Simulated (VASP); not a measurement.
Crystal: GaBiSe4.

```xyz
6
Lattice="0.0000 4.2266 4.2266 4.2266 0.0000 4.2266 4.2266 4.2266 0.0000" Properties=species:S:1:pos:R:3 pbc="T T T"
Ga    6.3399    6.3399    6.3399
Bi    0.0000    0.0000    0.0000
Se    3.1741    5.2791    5.2791
Se    3.1741    3.1741    3.1741
Se    5.2791    3.1741    5.2791
Se    5.2791    5.2791    3.1741
```

The cell was generated, and may not be a known phase.

* Program: VASP 6.6.1
* Task: relaxation of cell and atoms
* Functional: PBE
* Potentials or basis: VASP PAW PBE potentials, release 64 (Ga_d, Bi_d, Se)
* Cutoff: 500 eV
* k mesh: 3 × 3 × 3
* Occupations: gaussian, width 0.15 eV
* Spin: no spin polarisation

At the start: pressure -2.6 GPa; volume 25.17 Å³/atom.

Task: Where does the relaxation end?

Result: Over 5 steps the energy falls by 18.4 meV/atom and the volume is 23.80 Å³/atom (-5.4 %); space group F-43m (No. 216, to 0.1 Å) before and after.

Step by step:
| step | energy change (eV) | largest force (eV/Å) | pressure (GPa) | volume (Å³) |
| --- | --- | --- | --- | --- |
| 1 | 0.0000 | 0.2535 | -2.57 | 151.01 |
| 2 | -0.0772 | 0.2320 | 0.32 | 142.36 |
| 3 | -0.0773 | 0.2331 | 0.22 | 142.61 |
| 4 | -0.0880 | 0.2075 | 0.22 | 142.66 |
| 5 | -0.1103 | 0.0764 | 0.27 | 142.82 |

Final structure:
```cif
data_structure
_symmetry_space_group_name_H-M 'P 1'
_symmetry_Int_Tables_number 1
_cell_length_a 5.8673
_cell_length_b 5.8673
_cell_length_c 5.8673
_cell_angle_alpha 60.000
_cell_angle_beta 60.000
_cell_angle_gamma 60.000
_cell_volume 142.82
loop_
_atom_site_label
_atom_site_type_symbol
_atom_site_fract_x
_atom_site_fract_y
_atom_site_fract_z
_atom_site_occupancy
Ga1 Ga 0.75000 0.75000 0.75000 1
Bi1 Bi 0.00000 0.00000 0.00000 1
Se1 Se 0.88604 0.37132 0.37132 1
Se2 Se 0.37132 0.37132 0.37132 1
Se3 Se 0.37132 0.88604 0.37132 1
Se4 Se 0.37132 0.37132 0.88604 1
```

Caveat: the k points lie up to 0.44 Å⁻¹ apart in the final cell, too coarse for converged energies and pressures of a metal; the relaxation stopped at a loose force limit of 0.08 eV/Å, so its end isn't a converged minimum.

The PBE cell relaxation behind this (6 atoms in its input) took 3.4 min on one MPI rank of Intel Xeon 8481C. Launch command: `mpirun -np 1 vasp_std > vasp.out`. The host was shared with other jobs, which can slow a run.
